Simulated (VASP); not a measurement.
Y, 5 atoms in the cell. The cell holds a slab with vacuum, 5 atoms: a = 3.514 Å, b = 3.514 Å, c = 26.940 Å, α = 90.00°, β = 90.00°, γ = 90.00°. 

* Program: VASP 6.6.1
* Task: single point
* Functional: PBE
* Potentials or basis: VASP PAW PBE potentials, release 64 (Y_sv)
* Cutoff: 400 eV
* k mesh: 7 × 7 × 1
* Occupations: gaussian, width 0.1 eV
* Spin: no spin polarisation
* Dipole correction: yes
* Further INCAR settings: ALGO = Normal; EDIFF = 1e-06; NBANDS = 36; NELMDL = -8

Potentials or basis: VASP PAW PBE potentials, release 64 (Y_sv).

The run is started by

```sh
$ cat potpaw_PBE.64/Y_sv/POTCAR > POTCAR
$ mpirun -np 1 vasp_std > vasp.out
```

Hardware: 1 thread of Oxide Virtual Turin-like Processor, on a shared host.

Task: Estimate the wall time of this run.

Result: It took 7.2 min on 1 thread of Oxide Virtual Turin-like Processor, on a shared host, peak memory 0.29 GiB. Counts: scf iterations 49, k points 10.
